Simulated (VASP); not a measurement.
Runs of VASP 6.6.1 on BN. The structure is that of space group P6_3/mmc (No. 194), or close to it. The cells are those of the table. 

| cell | k mesh | smearing | gap on the mesh (eV) | pressure (GPa) |
| --- | --- | --- | --- | --- |
| a = 2.551, b = 2.551, c = 6.790 Å, angles 90.0, 90.0, 120.0°, 4 atoms | 10 × 10 × 4 | gaussian 0.01 eV | 4.76 | -12.7 |
| a = 2.451, b = 2.451, c = 6.955 Å, angles 90.0, 90.0, 120.0°, 4 atoms | 10 × 10 × 4 | gaussian 0.01 eV | 5.06 | (b) |
| a = 2.526, b = 2.526, c = 6.878 Å, angles 90.0, 90.0, 120.0°, 4 atoms | 10 × 10 × 4 | gaussian 0.01 eV | 4.85 | -6.4 |
| a = 2.551, b = 2.551, c = 6.869 Å, angles 90.0, 90.0, 120.0°, 4 atoms | 10 × 10 × 4 | gaussian 0.01 eV | 4.79 | (c) |
| a = 2.488, b = 2.488, c = 6.893 Å, angles 90.0, 90.0, 120.0°, 4 atoms | 10 × 10 × 4 | gaussian 0.01 eV | 4.94 | 4.1 |
| a = 2.476, b = 2.476, c = 6.913 Å, angles 90.0, 90.0, 120.0°, 4 atoms | 10 × 10 × 4 | gaussian 0.01 eV | 4.98 | 7.9 |
| a = 2.476, b = 2.476, c = 6.889 Å, angles 90.0, 90.0, 120.0°, 4 atoms | 10 × 10 × 4 | gaussian 0.01 eV | 4.97 | 7.9 |
| a = 2.451, b = 2.451, c = 6.889 Å, angles 90.0, 90.0, 120.0°, 4 atoms | 10 × 10 × 4 | gaussian 0.01 eV | 5.03 | 16.2 |
| a = 2.501, b = 2.501, c = 6.872 Å, angles 90.0, 90.0, 120.0°, 4 atoms | 10 × 10 × 4 | gaussian 0.01 eV | (a) | 0.4 |
| a = 2.501, b = 2.501, c = 6.872 Å, angles 90.0, 90.0, 120.0°, 4 atoms | 16 × 16 × 6 | fermi-dirac 0.08 eV | 4.89 | 0.4 |
| a = 2.526, b = 2.526, c = 6.831 Å, angles 90.0, 90.0, 120.0°, 4 atoms | 10 × 10 × 4 | gaussian 0.01 eV | 4.84 | -6.4 |

Alike in all rows: task single point; level r2SCAN; potentials or basis VASP PAW PBE potentials, release 64 (B, N); no spin polarisation; cutoff (eV) 660.

Q: Estimate the missing entries.

A: (a) 4.91; (b) 16.0; (c) -12.6.

Caveats: the PAW data sets were made with another functional, which shifts forces and pressure a little; the stress differs along the axes, from -0 to 24 GPa (at least some runs); the stress differs along the axes, from -10 to -0 GPa (at least some runs); the stress differs along the axes, from -0 to 12 GPa (at least some runs); the stress differs along the axes, from -19 to 0 GPa (at least some runs); the stress differs along the axes, from -19 to -0 GPa (at least some runs); the stress differs along the axes, from -0 to 6 GPa (at least some runs).

A k mesh can miss the band edges.

Cost: 11 timed runs behind this (r2SCAN single point; inputs of 4 atoms) needed 1.7 to 5.8 min of wall time each (median 2.3 min), on one MPI rank of various AMD EPYC and Intel Xeon processors. Launch command: `mpirun -np 1 vasp_std > vasp.out`. The hosts were shared, so the times are rough.
